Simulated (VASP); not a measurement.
Input of a VASP 6.6.1 run:

INCAR

```
SYSTEM = Hf
PREC     = Accurate       ! precision mode
ENCUT    = 520            ! plane-wave cutoff, eV
EDIFF    = 1E-6           ! SCF threshold, eV
ISMEAR   = -1             ! smearing method
SIGMA    = 0.05           ! smearing width, eV
LREAL    = .FALSE.        ! projectors in reciprocal space
LASPH    = .TRUE.         ! aspherical terms in the spheres
NELM     = 100            ! most SCF steps
ALGO     = Normal         ! electronic algorithm
ISIF     = 2              ! what is computed and relaxed
LWAVE    = .FALSE.        ! write WAVECAR
LCHARG   = .TRUE.         ! write CHGCAR
GGA      = PE             ! functional
LELF     = .TRUE.         ! ELF
LVHAR    = .TRUE.       
NBANDS   = 11             ! bands
```

File KPOINTS:

```
regular mesh
0
G
  13 13 13
  0 0 0
```

File POSCAR:

```
Hf
1.0
    0.0000000000      2.2609347884      2.2609347884
    2.2609347884      0.0000000000      2.2609347884
    2.2609347884      2.2609347884      0.0000000000
Hf
1
Direct
    0.0000000000      0.0000000000      0.0000000000
```

Potentials or basis: VASP PAW PBE potentials, release 64 (Hf_pv).

Launch:

```sh
$ cat potpaw_PBE.64/Hf_pv/POTCAR > POTCAR
$ mpirun -np 1 vasp_std > vasp.out
```

Task: Estimate the pressure.

Result: -2.8 GPa.

Task: What does it give for the band gap on the k mesh?

Result: Zero (band 5 reaches 5.90 eV, above the bottom of band 6 at 3.99 eV).

Caveat: spin-orbit coupling is left out, which moves the levels of the heavy elements.

Run time: the PBE single point behind this took 9.1 s on one MPI rank of Intel Xeon Platinum 8488C (Sapphire Rapids). The host was shared, so the time is rough.
